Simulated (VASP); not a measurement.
# CrO2 (P4_2/mnm) in VASP: single point with PBEsol

Aim: the single point of CrO2 with PBEsol.

Program: VASP 6.6.1. These are calculated values, not measurements. Logs are shortened: lines on timing, memory, paths and dates and some standing lists are left out, and cuts for length are marked.

### 1 The cell of the first run

Symmetry: P4_2/mnm, No. 136, tetragonal system. Conventional cell: a = 4.421 Å, b = 4.421 Å, c = 2.917 Å, α = 90.00°, β = 90.00°, γ = 90.00°. Cr (site symmetry mmm) has 6 O at 1.88 to 1.92 Å within 2.5 Å. O (site symmetry m2m) has 3 Cr at 1.88 to 1.92 Å and 1 O at 2.49 Å within 2.5 Å.

### 2 Single point, PBEsol, collinear spin, ferromagnetic start

Input file INCAR:

```
SYSTEM = CrO2
PREC = Accurate
ENCUT = 700
EDIFF = 1E-6
ISMEAR = 0
SIGMA = 0.1
LREAL = .False.
LASPH = .True.
NELM = 200
ALGO = Normal
ISIF = 2
LWAVE = .False.
LCHARG = .False.
ISPIN = 2
MAGMOM = 2 2 0 0 0 0
LORBIT = 11
LMAXMIX = 4
GGA = PS
NBANDS = 39
GGA_COMPAT = .False.
```

Input file KPOINTS:

```
Automatic mesh
0
Gamma
  4 4 6
  0 0 0
```

Input file POSCAR:

```
CrO2
1.0
    4.4210000000      0.0000000000      0.0000000000
    0.0000000000      4.4210000000      0.0000000000
    0.0000000000      0.0000000000      2.9170000000
Cr O
2 4
Direct
    0.0000000000      0.0000000000      0.0000000000
    0.5000000000      0.5000000000      0.5000000000
    0.3010000000      0.3010000000      0.0000000000
    0.1990000000      0.8010000000      0.5000000000
    0.6990000000      0.6990000000      0.0000000000
    0.8010000000      0.1990000000      0.5000000000
```

Potentials or basis: VASP PAW PBE potentials, release 64 (Cr_sv, O).

Command:

```bash
cat potpaw_PBE.64/Cr_sv/POTCAR potpaw_PBE.64/O/POTCAR > POTCAR
mpirun -np 1 vasp_std > vasp.out
```

OUTCAR:

```text
SYSTEM = CrO2
   PREC = Accurate
   ENCUT = 700
   EDIFF = 1E-6
   ISMEAR = 0
   LREAL = .False.
   LASPH = .True.
   NELM = 200
   ISIF = 2
   ISPIN = 2
   LORBIT = 11
   GGA = PS

 ion  position               nearest neighbor table
   1  0.000  0.000  0.000-   3 1.88   5 1.88   4 1.92   6 1.92   4 1.92   6 1.92
   2  0.500  0.500  0.500-   4 1.88   6 1.88   5 1.92   3 1.92   3 1.92   5 1.92
   3  0.301  0.301  0.000-   1 1.88   2 1.92   2 1.92
   4  0.199  0.801  0.500-   2 1.88   1 1.92   1 1.92
   5  0.699  0.699  0.000-   1 1.88   2 1.92   2 1.92
   6  0.801  0.199  0.500-   2 1.88   1 1.92   1 1.92

  LATTYP: Found a simple tetragonal cell.
 ALAT       =     4.4210000000
 C/A-ratio  =     0.6598054739

  Lattice vectors:

 A1 = (   4.4210000000,   0.0000000000,   0.0000000000)
 A2 = (   0.0000000000,   4.4210000000,   0.0000000000)
 A3 = (   0.0000000000,   0.0000000000,   2.9170000000)

Analysis of symmetry for initial positions (statically):
=====================================================================
 Subroutine PRICEL returns:
 Original cell was already a primitive cell.

 Routine SETGRP: Setting up the symmetry group for a
 simple tetragonal supercell.

 Subroutine GETGRP returns: Found 16 space group operations
 (whereof  8 operations were pure point group operations)
 out of a pool of 16 trial point group operations.

The static configuration has the point symmetry D_2h.
 The point group associated with its full space group is D_4h.

Analysis of symmetry for dynamics (positions and initial velocities):
=====================================================================
 Subroutine PRICEL returns:
 Original cell was already a primitive cell.

 Routine SETGRP: Setting up the symmetry group for a
 simple tetragonal supercell.

 Subroutine GETGRP returns: Found 16 space group operations
 (whereof  8 operations were pure point group operations)
 out of a pool of 16 trial point group operations.

The dynamic configuration has the point symmetry D_2h.
 The point group associated with its full space group is D_4h.

Analysis of structural, dynamic, and magnetic symmetry:
=====================================================================
 Subroutine PRICEL returns:
 Original cell was already a primitive cell.

 Routine SETGRP: Setting up the symmetry group for a
 simple tetragonal supercell.

 Subroutine GETGRP returns: Found 16 space group operations
 (whereof  8 operations were pure point group operations)
 out of a pool of 16 trial point group operations.

The overall configuration has the point symmetry D_2h.
 The point group associated with its full space group is D_4h.

[... 144 lines left out ...]
 number of electron      51.9999993 magnetization       4.0000943

 Free energy of the ion-electron system (eV)
  ---------------------------------------------------
  ext. energy  EPLUGINS =         0.00000000
  ---------------------------------------------------
  free energy    TOTEN  =       -53.37650347 eV

  energy without entropy =      -53.36583099  energy(sigma->0) =      -53.37116723

 E-fermi :   6.8541     XC(G=0): -12.2321

 val. band max:        6.8121736213   @ k =   0.2500   0.0000   0.1667
 cond. band min:       6.8556352869   @ k =   0.5000   0.5000   0.5000
 fundamental gap:      0.0434616655
 Fermi energy:         6.8540955103

 spin component 1

 k-point     1 :       0.0000    0.0000    0.0000
  band No.  band energies     occupation
      1     -66.4011      1.00000
      2     -66.3953      1.00000
      3     -37.9039      1.00000
      4     -37.9039      1.00000
      5     -37.7787      1.00000
      6     -37.7787      1.00000
[... 973 lines left out ...]
     37      19.8312      0.00000
     38      19.8315      0.00000
 Fermi energy:         6.8540955103

 spin component 2

 k-point     1 :       0.0000    0.0000    0.0000
  band No.  band energies     occupation
      1     -64.1885      1.00000
      2     -64.1818      1.00000
      3     -35.9308      1.00000
      4     -35.9308      1.00000
      5     -35.5943      1.00000
      6     -35.5943      1.00000
[... 973 lines left out ...]
     37      20.4374      0.00000
     38      20.4523      0.00000
 [bands above 38 left out]

------------------------ aborting loop because EDIFF is reached ----------------------------------------

  FORCE on cell =-STRESS in cart. coord.  units (eV):
  Direction    XX          YY          ZZ          XY          YZ          ZX
  --------------------------------------------------------------------------------------
  -------------------------------------------------------------------------------------
  Total       -2.2548396     -2.2548396     -3.1364978      0.0000000      0.0000000      0.0000000
  in kB      -63.3649035    -63.3649035    -88.1410288      0.0000000      0.0000000      0.0000000
  external PRESSURE =     -71.6236119 kB  Pullay stress =       0.0000000 kB

 VOLUME and BASIS-vectors are now :
 -----------------------------------------------------------------------------
  energy-cutoff  :      700.00
  volume of cell :       57.01
      direct lattice vectors                 reciprocal lattice vectors
     4.421000000  0.000000000  0.000000000     0.226193169  0.000000000  0.000000000
     0.000000000  4.421000000  0.000000000     0.000000000  0.226193169  0.000000000
     0.000000000  0.000000000  2.917000000     0.000000000  0.000000000  0.342817964

 POSITION                                       TOTAL-FORCE (eV/Angst)
 -----------------------------------------------------------------------------------
      0.00000      0.00000      0.00000        -0.000000      0.000000      0.000000
      2.21050      2.21050      1.45850        -0.000000      0.000000      0.000000
      1.33072      1.33072      0.00000         0.234349      0.234349     -0.000000
      0.87978      3.54122      1.45850        -0.234349      0.234349      0.000000
      3.09028      3.09028      0.00000        -0.234349     -0.234349      0.000000
      3.54122      0.87978      1.45850         0.234349     -0.234349      0.000000
 -----------------------------------------------------------------------------------
    total drift:                               -0.000000      0.000000     -0.000000

  FREE ENERGIE OF THE ION-ELECTRON SYSTEM (eV)
  ---------------------------------------------------
  free  energy   TOTEN  =       -53.3765034677 eV

  energy  without entropy=      -53.3658309947  energy(sigma->0) =      -53.37116723

 total charge

# of ion       s       p       d       tot
------------------------------------------
    1        2.156   6.051   3.366  11.574
    2        2.156   6.051   3.366  11.574
    3        1.562   3.450   0.000   5.011
    4        1.562   3.450   0.000   5.011
    5        1.562   3.450   0.000   5.011
    6        1.562   3.450   0.000   5.011
--------------------------------------------------
tot         10.560  25.901   6.732  43.193

 magnetization (x)

# of ion       s       p       d       tot
------------------------------------------
    1        0.012   0.012   1.907   1.931
    2        0.012   0.012   1.907   1.931
    3       -0.003  -0.066   0.000  -0.069
    4       -0.003  -0.066   0.000  -0.069
    5       -0.003  -0.066   0.000  -0.069
    6       -0.003  -0.066   0.000  -0.069
--------------------------------------------------
tot          0.013  -0.241   3.814   3.587
```

OSZICAR:

```text
N       E                     dE             d eps       ncg     rms          rms(c)
DAV:   1     0.886683786212E+03    0.88668E+03   -0.32569E+04  4949   0.328E+03
DAV:   2     0.140817108238E+02   -0.87260E+03   -0.83139E+03  4346   0.737E+02
DAV:   3    -0.632037257062E+02   -0.77285E+02   -0.75240E+02  5523   0.229E+02
DAV:   4    -0.677693900114E+02   -0.45657E+01   -0.45275E+01  7069   0.435E+01
DAV:   5    -0.683925707421E+02   -0.62318E+00   -0.62224E+00  5539   0.148E+01    0.390E+01
DAV:   6    -0.615663472129E+02    0.68262E+01   -0.64203E+01  6138   0.135E+02    0.550E+01
DAV:   7    -0.549697789729E+02    0.65966E+01   -0.66251E+01  6792   0.121E+02    0.151E+01
DAV:   8    -0.533679949569E+02    0.16018E+01   -0.30670E+00  6245   0.286E+01    0.580E+00
DAV:   9    -0.533784461832E+02   -0.10451E-01   -0.53016E-01  7194   0.901E+00    0.324E+00
DAV:  10    -0.533728820518E+02    0.55641E-02   -0.11153E-01  6963   0.425E+00    0.157E+00
DAV:  11    -0.533806366566E+02   -0.77546E-02   -0.13066E-02  6912   0.128E+00    0.106E+00
DAV:  12    -0.533778571482E+02    0.27795E-02   -0.40493E-03  7123   0.112E+00    0.471E-01
DAV:  13    -0.533764718116E+02    0.13853E-02   -0.22938E-03  6627   0.897E-01    0.137E-01
DAV:  14    -0.533764975787E+02   -0.25767E-04   -0.31477E-04  6248   0.181E-01    0.372E-02
DAV:  15    -0.533765024793E+02   -0.49006E-05   -0.20721E-05  6534   0.472E-02    0.171E-02
DAV:  16    -0.533765034677E+02   -0.98849E-06   -0.31432E-06  3711   0.279E-02
   1 F= -.53376503E+02 E0= -.53371167E+02  d E =-.106725E-01  mag=     4.0000
```

Wall time 3.8 min (1 thread of Intel Xeon Platinum 8259CL at 2.50GHz (Skylake/Cascade Lake), shared host); peak memory 0.3 GiB.

Results:

| Item | Value |
| --- | --- |
| Free energy | -53.3765 eV |
| Pressure | -7.2 GPa |
| Largest force | 0.331 eV/Å |
| Band gap on the k mesh | zero (filled and empty bands overlap) |
| Net moment | 4.00 μB per cell |
| Site moments | Cr +1.93; O -0.07 μB |
| Valence electrons inside the program's atomic spheres | Cr 11.57; O 5.01 |

Forces in eV/Å, atoms in the order of the input:
```
Cr   0.000  0.000  0.000
Cr   0.000  0.000  0.000
O    0.234  0.234  0.000
O   -0.234  0.234  0.000
O   -0.234 -0.234  0.000
O    0.234 -0.234  0.000
```

Stress tensor (GPa, compression positive):
```
-6.34  0.00  0.00
 0.00 -6.34  0.00
 0.00  0.00 -8.81
```

Caveat: the cell stands under tension; the PAW data sets were made with another functional, which shifts forces and pressure a little; semilocal functionals often make such compounds metallic where correlation or magnetic order opens a gap, which also shifts bond lengths; the run started ferromagnetic, and an antiferromagnetic order may lie lower in energy.

The gap in the log of VASP goes by the Fermi energy; the results here count the filled bands.